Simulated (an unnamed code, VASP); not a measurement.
BaF2 in VASP and in the unnamed code

The input INCAR:

```
  PREC = Accurate
  ENCUT = 1350
  EDIFF = 1E-6
  ISMEAR = 0
  SIGMA = 0.05
  LREAL = False
  LASPH = True
  NELM = 120
  ALGO = Normal
  ISIF = 2
  LWAVE = False
  LCHARG = True
  GGA = PE
  LELF = True
  LVHAR = True
  NBANDS = 19
  GGA_COMPAT = False
```

File KPOINTS:

```
Automatic mesh
0
Gamma
  6 6 6
```

The input POSCAR:

```
BaF2
1.0
    0.0000000000      2.9450475000      3.1775512500
    2.9450475000      0.0000000000      3.1775512500
    2.9450475000      2.9450475000      0.0000000000
Ba F
1 2
Direct
    0.0000000000      0.0000000000      0.0000000000
    0.2500000000      0.2500000000      0.2500000000
    0.7500000000      0.7500000000      0.7500000000
```

Input for the unnamed code:

```yaml
crystal:
  lattice:
    - [0.0, 2.9450475, 3.17755125]
    - [2.9450475, 0.0, 3.17755125]
    - [2.9450475, 2.9450475, 0.0]
  atoms:
    - { symbol: Ba, position: [0.0, 0.0, 0.0] }
    - { symbol: F, position: [0.25, 0.25, 0.25] }
    - { symbol: F, position: [0.75, 0.75, 0.75] }
basis:
  ecutwfc: 420
kpoints:
  mp_grid: { grid: [6, 6, 6] }
hamiltonian:
  xc: pbe
scf:
  occupations: { method: gaussian, width: 0.05 }
output:
  forces: true
  stress: true
  eigenvalues: true
```

Change from the starting cell: strain -0.050 along x and y, +0.025 along z, atoms carried along.

Alike in both runs: task single point; functional PBE; k mesh 6 × 6 × 6; occupations gaussian, width 0.05 eV; no spin polarisation.

```csv
,VASP,unnamed code
version,VASP 6.6.1,unnamed code
potentials or method,"VASP PAW PBE potentials, release 64 (Ba_sv, F_h)","scalar-relativistic, plane waves, PAW"
plane-wave cutoff (eV),1350,420
valence electrons in the cell,24,24
```

|  | VASP | unnamed code | unnamed code less VASP |
| --- | --- | --- | --- |
| gap on the k mesh at the Fermi level (eV) | 6.97 | 7.05 | +0.076 |
| least direct gap on the mesh (eV) | 7.05 | 7.15 | +0.097 |
| pressure (GPa) | 8.0 | 6.7 | -1.38 |
| traceless stress, the component that is largest in VASP (GPa) | -2.39 | -2.51 | -0.114 |

With one functional, cell and mesh, what is left measures potentials, basis and numerics.

Neither program's run includes spin-orbit coupling.

How long it took:

|  | VASP | unnamed code |
| --- | --- | --- |
| wall time | not given | 1.8 s |
| run on | 1 core | 1 thread |
| processor | Intel Xeon Platinum 8259CL (Skylake/Cascade Lake) | Intel Xeon Platinum 8259CL (Skylake/Cascade Lake) |
| launch command | `mpirun -np 1 vasp_std > vasp.out` | `dft run input.yaml --threads 1 --pin off --max-ram 2560MiB --backend cpu --events-out ev --progress --plain --runs-dir out` |

Each time is that of a single run on a host shared with other jobs, which can slow it. A run may also have computed things that aren't shown. The unnamed code was a development build.
